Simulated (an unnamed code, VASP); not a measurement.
**Two plane-wave programs on Al2O3**

```
Al O
1.0
     2.92384    0.00000    0.00000
    -1.46192    2.53212    0.00000
     0.00000    0.00000    9.08608
Al O
2 3
Direct
  0.00000 0.00000 0.14999
  0.00000 0.00000 0.85001
  0.33333 0.66667 0.22232
  0.66667 0.33333 0.00000
  0.33333 0.66667 0.77768
```

Alike in both runs: task single point; functional r2SCAN; k mesh 12 × 12 × 4; occupations gaussian, width 0.05 eV; no spin polarisation.

|  | VASP | unnamed code |
| --- | --- | --- |
| version | VASP 6.6.1 | unnamed code |
| potentials or method | VASP PAW PBE potentials, release 64 (Al, O) | scalar-relativistic, plane waves, PAW |
| plane-wave cutoff (eV) | 520 | 500 |
| valence electrons in the cell | 24 | 24 |

```csv
,VASP,unnamed code,unnamed code less VASP
gap on the k mesh at the Fermi level (eV),5.17,5.20,+0.030
least direct gap on the mesh (eV),5.39,5.42,+0.027
pressure (GPa),-6.6,-6.4,+0.20
"traceless stress, the component that is largest in VASP (GPa)",7.93,8.18,+0.244
rms of the force components (eV/Å),0.299,0.287,-0.0117
```

VASP's potentials were made for PBE, not for r2SCAN. Atom by atom the forces differ by 0.016 eV/Å (rms over components). The functional is the same, so the differences come from potentials, cutoffs and numerics.

How long it took:

- unnamed code: 13 s of wall time on 1 thread of a virtual AMD Turin (Zen 5), started by `dft run input.yaml --threads 1 --pin off --max-ram 2560MiB --backend cpu --events-out ev --progress --plain --runs-dir out`.

Each run was timed once on a host shared with other jobs, which can slow it. A run may also have computed things that aren't shown. The unnamed code was a development build.
